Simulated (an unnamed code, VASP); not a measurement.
# Two plane-wave programs on TiAl

The input INCAR:

```
  ALGO = Normal
  EDIFF = 1E-6
  ENCUT = 500
  GGA = PE
  GGA_COMPAT = False
  ISIF = 2
  ISMEAR = 0
  LASPH = True
  LCHARG = False
  LREAL = False
  LWAVE = False
  NBANDS = 14
  NELM = 120
  PREC = Accurate
  SIGMA = 0.1
```

File KPOINTS:

```
k-points
0
Gamma
  14 14 8
```

Contents of POSCAR:

```
TiAl
1.0
    2.8356650029     -0.0151391446      0.0286726223
   -1.4309433852      2.4784745452     -0.0000086976
    0.0467808300      0.0269925389      4.7010056067
Ti Al
1 1
Direct
   -0.0329346591     -0.0164673295     -0.0268796850
    0.3662679924      0.6831339962      0.5268796850
```

Input for the unnamed code:

```yaml
crystal:
  lattice:
    - [2.8356650029, -0.0151391446, 0.0286726223]
    - [-1.4309433852, 2.4784745452, -8.6976e-06]
    - [0.04678083, 0.0269925389, 4.7010056067]
  atoms:
    - { symbol: Ti, position: [-0.0329346591, -0.0164673295, -0.026879685] }
    - { symbol: Al, position: [0.3662679924, 0.6831339962, 0.526879685] }
basis:
  ecutwfc: 420
kpoints:
  mp_grid: { grid: [14, 14, 8] }
hamiltonian:
  xc: pbe
scf:
  occupations: { method: gaussian, width: 0.1 }
output:
  forces: true
  stress: true
  eigenvalues: true
```

Alike in both runs: task single point; functional PBE; k mesh 14 × 14 × 8; occupations gaussian, width 0.1 eV; no spin polarisation.

```csv
,VASP,unnamed code
version,VASP 6.6.1,unnamed code
potentials or method,"VASP PAW PBE potentials, release 64 (Ti_sv, Al)","scalar-relativistic, plane waves, PAW"
plane-wave cutoff (eV),500,420
valence electrons in the cell,15,15
```

VASP gave:

| Quantity | Value |
| --- | --- |
| gap on the k mesh at the Fermi level (eV) | none |
| pressure (GPa) | 4.6 |
| traceless stress, the component that is largest in VASP (GPa) | 2.35 |
| rms of the force components (eV/Å) | 1.094 |

Problem. Which values does the unnamed code return?

Solution. gap on the k mesh at the Fermi level (eV): none; pressure (GPa): 4.7; traceless stress, the component that is largest in VASP (GPa): 2.36; rms of the force components (eV/Å): 1.094.

Atom by atom the forces differ by 0.001 eV/Å (rms over components). A gap of «none» marks a metal or a gap that the smearing closes. The unnamed code's warnings: near symmetry operations not taken.
